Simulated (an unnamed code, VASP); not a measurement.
**Zr4Cl in VASP and in the unnamed code**

File INCAR:

```
  ALGO = Normal
  EDIFF = 1E-6
  EDIFFG = -0.04
  ENCUT = 600
  GGA = PE
  IBRION = 2
  ISIF = 3
  ISMEAR = 0
  LASPH = True
  LCHARG = False
  LREAL = False
  LWAVE = False
  NELM = 100
  NSW = 90
  PREC = Accurate
  SIGMA = 0.1
```

File KPOINTS:

```
k-points
0
Gamma
  6 6 6
```

POSCAR

```
Zr4Cl
1.0
    2.4714845800      1.4269122900      4.4283386200
   -2.4714845800      1.4269122900      4.4283386200
    0.0000000000     -2.8538245800      4.4283386200
Zr Cl
4 1
Direct
    0.0000000000      0.0000000000      0.5000000000
    0.5000000000      0.0000000000      0.0000000000
    0.0000000000      0.5000000000      0.0000000000
    0.0000000000      0.0000000000      0.0000000000
    0.5000000000      0.5000000000      0.5000000000
```

Input for the unnamed code:

```yaml
crystal:
  lattice:
    - [2.47148458, 1.42691229, 4.42833862]
    - [-2.47148458, 1.42691229, 4.42833862]
    - [0.0, -2.85382458, 4.42833862]
  atoms:
    - { symbol: Zr, position: [0.0, 0.0, 0.5] }
    - { symbol: Zr, position: [0.5, 0.0, 0.0] }
    - { symbol: Zr, position: [0.0, 0.5, 0.0] }
    - { symbol: Zr, position: [0.0, 0.0, 0.0] }
    - { symbol: Cl, position: [0.5, 0.5, 0.5] }
basis:
  ecutwfc: 420
kpoints:
  mp_grid: { grid: [6, 6, 6] }
hamiltonian:
  xc: pbe
scf:
  occupations: { method: gaussian, width: 0.1 }
  lower_state_search: "off"
output:
  forces: true
  stress: true
  eigenvalues: true
relax:
  adjacent_minimum: "off"
  f_tol: 0.04
  max_steps: 70
  cell: { stress_tol: 0.4 }
```

Alike in both runs: task relaxation of cell and atoms; functional PBE; k mesh 6 × 6 × 6; occupations gaussian, width 0.1 eV; no spin polarisation.

|  | VASP | unnamed code |
| --- | --- | --- |
| version | VASP 6.6.1 | unnamed code |
| potentials or method | VASP PAW PBE potentials, release 64 (Zr_sv, Cl) | scalar-relativistic, plane waves, PAW |
| plane-wave cutoff (eV) | 600 | 420 |
| valence electrons in the cell | 55 | 55 |

VASP gave:

| Item | Value |
| --- | --- |
| gap on the k mesh at the Fermi level, each at its own relaxed structure (eV) | none |
| relaxed volume (Å³/atom) | 28.64 |
| relaxed length of the cell vector where the two differ most in proportion (Å) | 5.973 |

Task: Estimate the unnamed code's values.

Result: gap on the k mesh at the Fermi level, each at its own relaxed structure (eV): none; relaxed volume (Å³/atom): 28.64; relaxed length of the cell vector where the two differ most in proportion (Å): 6.001.

A gap of «none» marks a metal or a gap that the smearing closes.

Noted on VASP's run: the volume moved by over 15 %.

Run times:

|  | VASP | unnamed code |
| --- | --- | --- |
| wall time | not given | 31 s |
| run on | 1 core | 1 thread |
| processor | Intel Xeon Platinum 8488C (Sapphire Rapids) | Intel Xeon Platinum 8488C (Sapphire Rapids) |
| launch command | `mpirun -np 1 vasp_std > vasp.out` | `dft run input.yaml --threads 1 --pin off --max-ram 2560MiB --backend cpu --events-out ev --progress --plain --runs-dir out` |

Each run was timed once on a shared host, so it is rough. The unnamed code's time covers its whole relaxation, of 6 steps. The unnamed code was a development build. These times show the scale of the cost.
